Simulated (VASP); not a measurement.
Write the native input for VASP 6.6.1 that does the following.

* Task: single point
* Functional: PBE
* Potentials or basis: VASP PAW PBE potentials, release 64 (Ta_pv, W_sv, N)
* Cutoff: 520 eV
* k mesh: 6 × 6 × 6
* Occupations: gaussian, width 0.1 eV
* Spin: no spin polarisation
* Dipole correction: no
* Further INCAR settings: ALGO = Normal; EDIFF = 1e-06; NBANDS = 38

The structure of Ta3WN2 lies in POSCAR:

```
Ta3WN2
1.0
    3.4102065276      1.9688836567      3.3782028083
   -3.4102065276      1.9688836567      3.3782028083
    0.0000000000     -3.9377673134      3.3782028082
Ta W N
3 1 2
Direct
    0.5000000000      0.0000000000      0.0000000000
    0.0000000000      0.0000000000      0.5000000000
    0.0000000000      0.5000000000      0.0000000000
    0.0000000000      0.0000000000      0.0000000000
    0.2203591247      0.2203591247      0.2203591247
    0.7796408753      0.7796408753      0.7796408753
```

The cell was generated, and may not be a known phase.

The input as run:

INCAR

```
SYSTEM = Ta3WN2
PREC = Accurate
ENCUT = 520
EDIFF = 1E-6
ISMEAR = 0
SIGMA = 0.1
LREAL = .False.
LASPH = .True.
NELM = 100
ALGO = Normal
ISIF = 2
LWAVE = .False.
LCHARG = .False.
GGA = PE
NBANDS = 38
```

KPOINTS

```
regular mesh
0
Gamma
  6 6 6
  0 0 0
```

Potentials or basis: VASP PAW PBE potentials, release 64 (Ta_pv, W_sv, N).

Run with:

```console
$ cat potpaw_PBE.64/Ta_pv/POTCAR potpaw_PBE.64/W_sv/POTCAR potpaw_PBE.64/N/POTCAR > POTCAR
$ mpirun -np 1 vasp_std > vasp.out
```

It gave:

```json
{"Pressure": "0.4 GPa", "Largest force": "0.065 eV/Å", "Band gap on the k mesh": "zero (an odd number of electrons rules out a gap without spin polarisation)"}
```

Caveat: spin-orbit coupling is left out, which moves the levels of the heavy elements.

It took 89 s on 1 thread of Intel(R) Xeon(R) 6975P-C (Granite Rapids), on a shared host, peak memory 0.33 GiB.
